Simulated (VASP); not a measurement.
Write the native input for VASP 6.6.1 that does the following.

```yaml
Task: single point
Functional: PBE0
Potentials_or_basis: VASP PAW PBE potentials, release 64 (Si)
Cutoff: 400 eV
k_mesh: 4 × 4 × 4
Occupations: fermi-dirac, width 0.05 eV
Spin: no spin polarisation
Dipole_correction: no
Grid_for_exact_exchange_PRECFOCK: Normal
Further_INCAR_settings: ALGO = Normal; EDIFF = 1e-06; NBANDS = 11
Share_of_exact_exchange: 0.25
```

Crystal: Si.

```
CELL_PARAMETERS angstrom
0.00000 2.73500 2.73500
2.73500 0.00000 2.73500
2.73500 2.73500 0.00000
ATOMIC_POSITIONS crystal
Si 0.00633 0.00633 0.00633
Si 0.25000 0.25000 0.25000
```

One way to write it, as run:

POSCAR

```
Si
1.0
    0.0000000000      2.7350000000      2.7350000000
    2.7350000000      0.0000000000      2.7350000000
    2.7350000000      2.7350000000      0.0000000000
Si
2
Direct
    0.0063329097      0.0063329097      0.0063329097
    0.2500000000      0.2500000000      0.2500000000
```

INCAR.step1

```
PREC = Accurate
ENCUT = 400
EDIFF = 1E-5
ISMEAR = -1
SIGMA = 0.05
LREAL = F
LASPH = T
NELM = 120
ALGO = Normal
ISIF = 2
LWAVE = T
GGA = PE
NBANDS = 11
GGA_COMPAT = F
```

INCAR.step2

```
PREC = Accurate
ENCUT = 400
EDIFF = 1E-6
ISMEAR = -1
SIGMA = 0.05
LREAL = F
LASPH = T
NELM = 120
ALGO = Normal
ISIF = 2
LWAVE = F
LCHARG = T
GGA = PE
LHFCALC = T
AEXX = 0.25
PRECFOCK = Normal
LELF = T
LVHAR = T
ISTART = 1
NBANDS = 11
GGA_COMPAT = F
```

KPOINTS

```
regular mesh
0
Gamma
  4 4 4
```

Potentials or basis: VASP PAW PBE potentials, release 64 (Si).

The run is started by

```sh
$ cat potpaw_PBE.64/Si/POTCAR > POTCAR
$ cp INCAR.step1 INCAR
$ mpirun -np 1 vasp_std > vasp.out
$ cp INCAR.step2 INCAR
$ mpirun -np 1 vasp_std > vasp.out
```

Results of the run:

The pressure is -1.5 GPa, the largest force is 0.941 eV/Å and the band gap on the k mesh is 1.81 eV (least direct gap 3.77 eV).

Caveat: the k points lie up to 0.50 Å⁻¹ apart; the PAW data sets were made with another functional, which shifts forces and pressure a little.

It took 110 s on 1 thread of Intel Xeon 8481C, on a shared host, peak memory 0.15 GiB.
